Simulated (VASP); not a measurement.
# Bi (Im-3m) in VASP: a series of runs

Runs on Bi. Level: PBE. Tasks: single point.

Everything below comes from runs of VASP 6.6.1. Logs are shortened: lines on timing, memory, paths and dates and some standing lists are left out, and cuts for length are marked.

### 1 The cell of the first run

Symmetry: Im-3m, No. 229, cubic system. The conventional cell has a = 3.980 Å, b = 3.980 Å, c = 3.980 Å, α = 90.00°, β = 90.00°, γ = 90.00°. Bi (site symmetry m-3m) has 14 Bi at 3.45 to 3.98 Å within 4.5 Å.

This isn't the form of Bi at room conditions, which is rhombohedral.

### 2 Single point, PBE (31.52 Å³/atom)

Contents of INCAR:

```
PREC = Accurate
ENCUT = 500
EDIFF = 1E-6
ISMEAR = 0
SIGMA = 0.05
LREAL = False
LASPH = True
NELM = 120
ALGO = Normal
ISIF = 2
LWAVE = False
LCHARG = False
GGA = PE
NBANDS = 14
GGA_COMPAT = False
```

Contents of KPOINTS:

```
regular mesh
0
Gamma
  14 14 14
```

Contents of POSCAR:

```
Bi
1.0
   -1.9900521808      1.9900521808      1.9900521808
    1.9900521808     -1.9900521808      1.9900521808
    1.9900521808      1.9900521808     -1.9900521808
Bi
1
Direct
    0.0000000000      0.0000000000      0.0000000000
```

Potentials or basis: VASP PAW PBE potentials, release 64 (Bi_d).

On the command line:

```console
$ cat potpaw_PBE.64/Bi_d/POTCAR > POTCAR
$ mpirun -np 1 vasp_std > vasp.out
```

OUTCAR:

```text
PREC = Accurate
   ENCUT = 500
   EDIFF = 1E-6
   ISMEAR = 0
   LREAL = False
   LASPH = True
   NELM = 120
   ISIF = 2
   GGA = PE

 ion  position               nearest neighbor table
   1  0.000  0.000  0.000-

  LATTYP: Found a body centered cubic cell.
 ALAT       =     3.9801043616

  Lattice vectors:

 A1 = (  -1.9900521808,   1.9900521808,   1.9900521808)
 A2 = (   1.9900521808,  -1.9900521808,   1.9900521808)
 A3 = (   1.9900521808,   1.9900521808,  -1.9900521808)

Analysis of symmetry for initial positions (statically):
=====================================================================
 Subroutine PRICEL returns:
 Original cell was already a primitive cell.

 Routine SETGRP: Setting up the symmetry group for a
 body centered cubic supercell.

 Subroutine GETGRP returns: Found 48 space group operations
 (whereof 48 operations were pure point group operations)
 out of a pool of 48 trial point group operations.

The static configuration has the point symmetry O_h .

Analysis of symmetry for dynamics (positions and initial velocities):
=====================================================================
 Subroutine PRICEL returns:
 Original cell was already a primitive cell.

 Routine SETGRP: Setting up the symmetry group for a
 body centered cubic supercell.

 Subroutine GETGRP returns: Found 48 space group operations
 (whereof 48 operations were pure point group operations)
 out of a pool of 48 trial point group operations.

The dynamic configuration has the point symmetry O_h .

 Subroutine INISYM returns: Found 48 space group operations
 (whereof 48 operations are pure point group operations),
 and found     1 'primitive' translations

----------------------------------------------------------------------------------------

                                     Primitive cell

  volume of cell :      31.5249

  direct lattice vectors                    reciprocal lattice vectors
    -1.990052181  1.990052181  1.990052181     0.000000000  0.251249693  0.251249693
     1.990052181 -1.990052181  1.990052181     0.251249693  0.000000000  0.251249693
     1.990052181  1.990052181 -1.990052181     0.251249693  0.251249693  0.000000000

  length of vectors
     3.446871487  3.446871487  3.446871487     0.355320724  0.355320724  0.355320724

  position of ions in fractional coordinates (direct lattice)
     0.000000000  0.000000000  0.000000000

  ion indices of the primitive-cell ions
   primitive index   ion index
                 1           1

----------------------------------------------------------------------------------------

 KPOINTS: regular mesh

Automatic generation of k-mesh.
 Grid dimensions read from file:
 generate k-points for:   14   14   14

 Generating k-lattice:

  Cartesian coordinates                     Fractional coordinates (reciprocal lattice)
     0.000000000  0.017946407  0.017946407     0.071428571  0.000000000  0.000000000
     0.017946407  0.000000000  0.017946407     0.000000000  0.071428571  0.000000000
     0.017946407  0.017946407  0.000000000     0.000000000  0.000000000  0.071428571

  Length of vectors
     0.025380052  0.025380052  0.025380052

  Shift w.r.t. Gamma in fractional coordinates (k-lattice)
     0.000000000  0.000000000  0.000000000

 Subroutine IBZKPT returns following result:
 ===========================================

 Found    104 irreducible k-points:

 Following reciprocal coordinates:
            Coordinates               Weight
  0.000000  0.000000  0.000000      1.000000
  0.071429  0.000000  0.000000     12.000000
  0.142857  0.000000  0.000000     12.000000
  0.214286  0.000000  0.000000     12.000000
  0.285714  0.000000  0.000000     12.000000
  0.357143  0.000000  0.000000     12.000000
[... 16 lines left out ...]
  0.285714  0.285714  0.000000     24.000000
  0.357143  0.285714  0.000000     24.000000
 [... further k-points ...]
   k-points           NKPTS =    104   k-points in BZ     NKDIM =    104   number of bands    NBANDS=     14
   number of dos      NEDOS =    301   number of ions     NIONS =      1
   total plane-waves  NPLWV =  21952
   dimension x,y,z NGX =    28 NGY =   28 NGZ =   28
   dimension x,y,z NGXF=    56 NGYF=   56 NGZF=   56
   ions per type =               1
   NGX,Y,Z   is equivalent  to a cutoff of  13.50, 13.50, 13.50 a.u.
   NGXF,Y,Z  is equivalent  to a cutoff of  27.01, 27.01, 27.01 a.u.
 SYSTEM =  unknown system
   PREC   = accura    normal or accurate (medium, high low for compatibility)
   ISTART =      0    job   : 0-new  1-cont  2-samecut
   ICHARG =      2    charge: 1-file 2-atom 10-const
   ISPIN  =      1    spin polarized calculation?
   LNONCOLLINEAR =      F non collinear calculations
   LSORBIT =      F    spin-orbit coupling
   LASPH  =      T    aspherical Exc in radial PAW
   ENCUT  =  500.0 eV  36.75 Ry    6.06 a.u.   6.28  6.28  6.28*2*pi/ulx,y,z
   NELM   =    120;   NELMIN=  2; NELMDL= -5     # of ELM steps
   EDIFF  = 0.1E-05   stopping-criterion for ELM
   LREAL  =      F    real-space projection
   EDIFFG = 0.1E-04   stopping-criterion for IOM
   NSW    =      0    number of steps for IOM
   IBRION =     -1    ionic relax: 0-MD 1-quasi-New 2-CG
   NFREE  =      0    steps in history (QN), initial steepest desc. (CG)
   ISIF   =      2    stress and relaxation
   ISYM   =      2    0-nonsym 1-usesym 2-fastsym
   POTIM  = 0.5000    time-step for ionic-motion
   TEBEG  =    0.0;   TEEND  =   0.0 temperature during run
   PSTRESS=    0.0 pullay stress
   NELECT =      15.0000    total number of electrons
   NUPDOWN=      -1.0000    fix difference up-down
   EMIN   =  10.00;   EMAX   =-10.00  energy-range for DOS
   EFERMI =   0.00;   METHOD = LEGACY
   ISMEAR =     0;   SIGMA  =   0.05  broadening in eV -4-tet -1-fermi 0-gaus
   EFERMI_NEDOS =   21; number of points for ismear=-14 and -15
   IALGO  =     38    algorithm
   IMIX   =      4    mixing-type and parameters
     AMIX     =   0.40;   BMIX     =  1.00
     AMIX_MAG =   1.60;   BMIX_MAG =  1.00
  volume/ion in A,a.u.               =      31.52       212.74
  Fermi-wavevector in a.u.,A,eV,Ry     =   1.278068  2.415199 22.224559  1.633459
  Thomas-Fermi vector in A             =   2.410632
   LORBIT       =      0    0 simple, 1 ext, 2 COOP (PROOUT), +10 PAW based schemes
   GGA     = PE    functional components
   LHFCALC =     F    Hartree Fock is set to
   AEXX    =    0.0000 exact exchange contribution
   IVDW    =     0    specifies the selected vdW correction
   LEPSILON=     F    determine dielectric tensor
   LRPA    =     F    only Hartree local field effects (RPA)
 non-spin polarized calculation
 Gauss-broadening in eV      SIGMA  =   0.05
  energy-cutoff  :      500.00
  volume of cell :       31.52
 maximum number of plane-waves:       815
 NGX is ok and might be reduce to    28

 number of electron      14.9999997 magnetization

 Free energy of the ion-electron system (eV)
  ---------------------------------------------------
  ext. energy  EPLUGINS =         0.00000000
  ---------------------------------------------------
  free energy    TOTEN  =        -3.74975530 eV

  energy without entropy =       -3.74808775  energy(sigma->0) =       -3.74892152

 E-fermi :   7.6803     XC(G=0): -10.2325

 val. band max:        7.6792001808   @ k =   0.2143   0.2143   0.1429
 cond. band min:       7.6925210228   @ k =  -0.3571   0.4286   0.2857
 fundamental gap:      0.0133208420
 Fermi energy:         7.6802513449

 k-point     1 :       0.0000    0.0000    0.0000
  band No.  band energies     occupation
      1     -15.2785      2.00000
      2     -15.2785      2.00000
      3     -15.2785      2.00000
      4     -15.1550      2.00000
      5     -15.1550      2.00000
      6      -5.6769      2.00000
      7      12.7812      0.00000
      8      12.7812      0.00000
      9      12.7812      0.00000
     10      16.7173      0.00000
     11      18.2285      0.00000
     12      18.2285      0.00000
     13      18.2285      0.00000
     14      19.3544      0.00000

 k-point     2 :       0.0714    0.0000    0.0000
  band No.  band energies     occupation
      1     -15.2803      2.00000
      2     -15.2752      2.00000
      3     -15.2687      2.00000
      4     -15.1573      2.00000
      5     -15.1554      2.00000
      6      -5.5854      2.00000
      7      11.7984      0.00000
      8      12.4989      0.00000
      9      12.7000      0.00000
     10      17.0866      0.00000
     11      17.7012      0.00000
     12      17.7012      0.00000
     13      18.0713      0.00000
     14      19.7574      0.00000

 k-point     3 :       0.1429    0.0000    0.0000
  band No.  band energies     occupation
      1     -15.2856      2.00000
      2     -15.2666      2.00000
      3     -15.2411      2.00000
      4     -15.1630      2.00000
      5     -15.1565      2.00000
      6      -5.3132      2.00000
      7       9.9269      0.00000
      8      11.8286      0.00000
      9      12.4669      0.00000
     10      16.0537      0.00000
     11      16.9810      0.00000
     12      17.9320      0.00000
     13      18.7797      0.00000
     14      20.7430      0.00000

 k-point     4 :       0.2143    0.0000    0.0000
  band No.  band energies     occupation
      1     -15.2931      2.00000
      2     -15.2565      2.00000
      3     -15.2009      2.00000
      4     -15.1692      2.00000
      5     -15.1580      2.00000
      6      -4.8698      2.00000
      7       7.9399      0.00000
      8      11.0491      0.00000
      9      12.1285      0.00000
     10      15.1597      0.00000
     11      16.3698      0.00000
     12      18.0752      0.00000
     13      19.4959      0.00000
     14      22.1474      0.00000

 k-point     5 :       0.2857    0.0000    0.0000
  band No.  band energies     occupation
      1     -15.3015      2.00000
      2     -15.2503      2.00000
      3     -15.1717      2.00000
      4     -15.1597      2.00000
      5     -15.1559      2.00000
      6      -4.2794      2.00000
      7       6.0646      2.00000
      8      10.3348      0.00000
      9      11.7646      0.00000
     10      14.4926      0.00000
     11      15.8940      0.00000
[... 276 lines left out ...]
 k-point    22 :       0.3571    0.2143    0.0000
  band No.  band energies     occupation
      1     -15.2899      2.00000
      2     -15.2244      2.00000
      3     -15.1759      2.00000
      4     -15.1609      2.00000
      5     -15.1081      2.00000
      6      -2.4539      2.00000
      7       3.5841      2.00000
      8       6.3431      2.00000
      9      10.2250      0.00000
     10      15.6013      0.00000
     11      18.1687      0.00000
     12      19.7154      0.00000
     13      19.9418      0.00000
     14      24.4657      0.00000

 k-point    23 :       0.2857    0.2857    0.0000
  band No.  band energies     occupation
      1     -15.2858      2.00000
      2     -15.2131      2.00000
      3     -15.1812      2.00000
      4     -15.1591      2.00000
      5     -15.1184      2.00000
      6      -2.4265      2.00000
      7       4.0195      2.00000
      8       5.6268      2.00000
      9      10.1629      0.00000
     10      16.0800      0.00000
     11      17.6562      0.00000
     12      19.6495      0.00000
     13      22.0109      0.00000
     14      22.2923      0.00000

 k-point    24 :       0.3571    0.2857    0.0000
  band No.  band energies     occupation
      1     -15.2849      2.00000
      2     -15.2049      2.00000
      3     -15.1868      2.00000
      4     -15.1495      2.00000
      5     -15.1264      2.00000
      6      -2.2544      2.00000
      7       4.0687      2.00000
      8       5.1165      2.00000
      9      10.0911      0.00000
     10      16.1917      0.00000
     11      18.1615      0.00000
     12      18.8228      0.00000
     13      22.0831      0.00000
     14      24.1617      0.00000

 [... further k-points ...]

------------------------ aborting loop because EDIFF is reached ----------------------------------------

  FORCE on cell =-STRESS in cart. coord.  units (eV):
  Direction    XX          YY          ZZ          XY          YZ          ZX
  --------------------------------------------------------------------------------------
  -------------------------------------------------------------------------------------
  Total       -0.0073566     -0.0073566     -0.0073566     -0.0000000      0.0000000     -0.0000000
  in kB       -0.3738830     -0.3738830     -0.3738830     -0.0000000      0.0000000     -0.0000000
  external PRESSURE =      -0.3738830 kB  Pullay stress =       0.0000000 kB

 VOLUME and BASIS-vectors are now :
 -----------------------------------------------------------------------------
  energy-cutoff  :      500.00
  volume of cell :       31.52
      direct lattice vectors                 reciprocal lattice vectors
    -1.990052181  1.990052181  1.990052181     0.000000000  0.251249693  0.251249693
     1.990052181 -1.990052181  1.990052181     0.251249693  0.000000000  0.251249693
     1.990052181  1.990052181 -1.990052181     0.251249693  0.251249693  0.000000000

 POSITION                                       TOTAL-FORCE (eV/Angst)
 -----------------------------------------------------------------------------------
      0.00000      0.00000      0.00000         0.000000     -0.000000      0.000000
 -----------------------------------------------------------------------------------
    total drift:                               -0.000000     -0.000000     -0.000000

  FREE ENERGIE OF THE ION-ELECTRON SYSTEM (eV)
  ---------------------------------------------------
  free  energy   TOTEN  =        -3.7497552998 eV

  energy  without entropy=       -3.7480877475  energy(sigma->0) =       -3.74892152
```

It took 21 s on 1 thread of Intel Xeon 8481C, shared host; peak memory 0.18 GiB.

Results:

```yaml
Free_energy: -3.7498 eV
Pressure: 0.0 GPa
Band_gap_on_the_k_mesh: zero (an odd number of electrons rules out a gap without spin polarisation)
```

Caveat: spin-orbit coupling is left out, which moves the levels of the heavy elements.

### 3 Single point, PBE

This run uses another cell than the first one, of 35.39 Å³/atom.

Contents of INCAR:

```
SYSTEM = Bi
PREC = Accurate ; ENCUT = 500
EDIFF = 1E-6 ; ISMEAR = 0
SIGMA = 0.05 ; LREAL = .False.
LASPH = .True. ; NELM = 120
ALGO = Normal ; ISIF = 2
LWAVE = .False. ; LCHARG = .False.
GGA = PE ; NBANDS = 14
GGA_COMPAT = .False.
```

Contents of KPOINTS:

```
Automatic mesh
0
Gamma
  14 14 14
  0 0 0
```

Contents of POSCAR:

```
Bi
1.0
   -2.0681922341      2.0681922341      2.0681922341
    2.0681922341     -2.0681922341      2.0681922341
    2.0681922341      2.0681922341     -2.0681922341
Bi
1
Direct
    0.0000000000      0.0000000000      0.0000000000
```

Potentials or basis: VASP PAW PBE potentials, release 64 (Bi_d).

On the command line:

```console
$ cat potpaw_PBE.64/Bi_d/POTCAR > POTCAR
$ mpirun -np 1 vasp_std > vasp.out
```

OUTCAR:

```text
SYSTEM = Bi
   PREC = Accurate
   ENCUT = 500
   EDIFF = 1E-6
   ISMEAR = 0
   LREAL = .False.
   LASPH = .True.
   NELM = 120
   ISIF = 2
   GGA = PE

 ion  position               nearest neighbor table
   1  0.000  0.000  0.000-

  LATTYP: Found a body centered cubic cell.
 ALAT       =     4.1363844682

  Lattice vectors:

 A1 = (  -2.0681922341,   2.0681922341,   2.0681922341)
 A2 = (   2.0681922341,  -2.0681922341,   2.0681922341)
 A3 = (   2.0681922341,   2.0681922341,  -2.0681922341)

Analysis of symmetry for initial positions (statically):
=====================================================================
 Subroutine PRICEL returns:
 Original cell was already a primitive cell.

 Routine SETGRP: Setting up the symmetry group for a
 body centered cubic supercell.

 Subroutine GETGRP returns: Found 48 space group operations
 (whereof 48 operations were pure point group operations)
 out of a pool of 48 trial point group operations.

The static configuration has the point symmetry O_h .

[... 168 lines left out ...]
      1     -16.5633      2.00000
      2     -16.5633      2.00000
      3     -16.5633      2.00000
      4     -16.4806      2.00000
      5     -16.4806      2.00000
      6      -6.3092      2.00000
      7      10.6587      0.00000
      8      10.6587      0.00000
      9      10.6587      0.00000
     10      14.0168      0.00000
     11      16.8183      0.00000
     12      16.8183      0.00000
     13      16.8183      0.00000
     14      17.3247      0.00000
[... 377 lines left out ...]
      1     -16.5653      2.00000
      2     -16.5123      2.00000
      3     -16.5014      2.00000
      4     -16.4757      2.00000
      5     -16.4596      2.00000
      6      -3.5837      2.00000
      7       3.2049      2.00000
      8       4.1311      2.00000
      9       8.5107      0.00000
     10      14.1709      0.00000
     11      16.3406      0.00000
     12      17.0231      0.00000
     13      19.9080      0.00000
     14      21.9750      0.00000

 [... further k-points ...]

------------------------ aborting loop because EDIFF is reached ----------------------------------------

  FORCE on cell =-STRESS in cart. coord.  units (eV):
  Direction    XX          YY          ZZ          XY          YZ          ZX
  --------------------------------------------------------------------------------------
  -------------------------------------------------------------------------------------
  Total       -1.0268439     -1.0268439     -1.0268439     -0.0000000     -0.0000000      0.0000000
  in kB      -46.4924376    -46.4924376    -46.4924376     -0.0000000     -0.0000000      0.0000000
  external PRESSURE =     -46.4924376 kB  Pullay stress =       0.0000000 kB

 VOLUME and BASIS-vectors are now :
 -----------------------------------------------------------------------------
  energy-cutoff  :      500.00
  volume of cell :       35.39
      direct lattice vectors                 reciprocal lattice vectors
    -2.068192234  2.068192234  2.068192234     0.000000000  0.241757024  0.241757024
     2.068192234 -2.068192234  2.068192234     0.241757024  0.000000000  0.241757024
     2.068192234  2.068192234 -2.068192234     0.241757024  0.241757024  0.000000000

 POSITION                                       TOTAL-FORCE (eV/Angst)
 -----------------------------------------------------------------------------------
      0.00000      0.00000      0.00000         0.000000      0.000000     -0.000000
 -----------------------------------------------------------------------------------
    total drift:                               -0.000000     -0.000000     -0.000000

  FREE ENERGIE OF THE ION-ELECTRON SYSTEM (eV)
  ---------------------------------------------------
  free  energy   TOTEN  =        -3.6876488200 eV

  energy  without entropy=       -3.6857485118  energy(sigma->0) =       -3.68669867
```

Run time: 28 s. Hardware: 1 thread of Intel Xeon 8481C, shared host; peak memory 0.18 GiB.

Results:

```yaml
Free_energy: -3.6876 eV
Pressure: -4.6 GPa
Band_gap_on_the_k_mesh: zero (an odd number of electrons rules out a gap without spin polarisation)
```

Caveat: the cell stands under tension; spin-orbit coupling is left out, which moves the levels of the heavy elements.

The gap in the log of VASP goes by the Fermi energy; the results here count the filled bands.